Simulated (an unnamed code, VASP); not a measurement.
# WSe2 in VASP and in the unnamed code

```
Se W
1.0
     3.28036    0.00000    0.00000
    -1.64018    2.84088    0.00000
     0.00000    0.00000   24.42000
Se W
2 1
Direct
  0.66667 0.33333 0.30638
  0.66667 0.33333 0.44266
  0.33333 0.66667 0.37460
```

Alike in both runs: task single point; functional PBEsol; dispersion D3(BJ); k mesh 12 × 12 × 1; occupations gaussian, width 0.04 eV; no spin polarisation.

|  | VASP | unnamed code |
| --- | --- | --- |
| version | VASP 6.6.1 | unnamed code |
| potentials or method | VASP PAW PBE potentials, release 64 (Se, W_sv) | scalar-relativistic, plane waves, PAW |
| plane-wave cutoff (eV) | 400 | 420 |
| valence electrons in the cell | 26 | 46 |

```csv
,VASP,unnamed code,unnamed code less VASP
gap on the k mesh at the Fermi level (eV),1.64,1.64,+0.004
least direct gap on the mesh (eV),1.64,1.64,+0.004
rms of the force components (eV/Å),0.048,0.027,-0.0211
```

VASP's potentials were made for PBE, not for PBEsol, and the unnamed code warns of the same on its side. VASP's potentials hold 26 valence electrons a cell and the unnamed code's 46, so a difference there can come from the potentials and not from the codes. The unnamed code's warnings: xc potential rough in thin density.

Neither program's run includes spin-orbit coupling.

How long it took:

- unnamed code: 12 s of wall time on 2 threads of an Intel Xeon Platinum 8488C (Sapphire Rapids), started by `dft run input.yaml --threads 2 --pin off --max-ram 5120MiB --backend cpu --events-out ev --progress --plain --runs-dir out`.

Each time is that of a single run on a host shared with other jobs, which can slow it. A run may also have computed things that aren't shown. The unnamed code was a development build. These times show the scale of the cost.
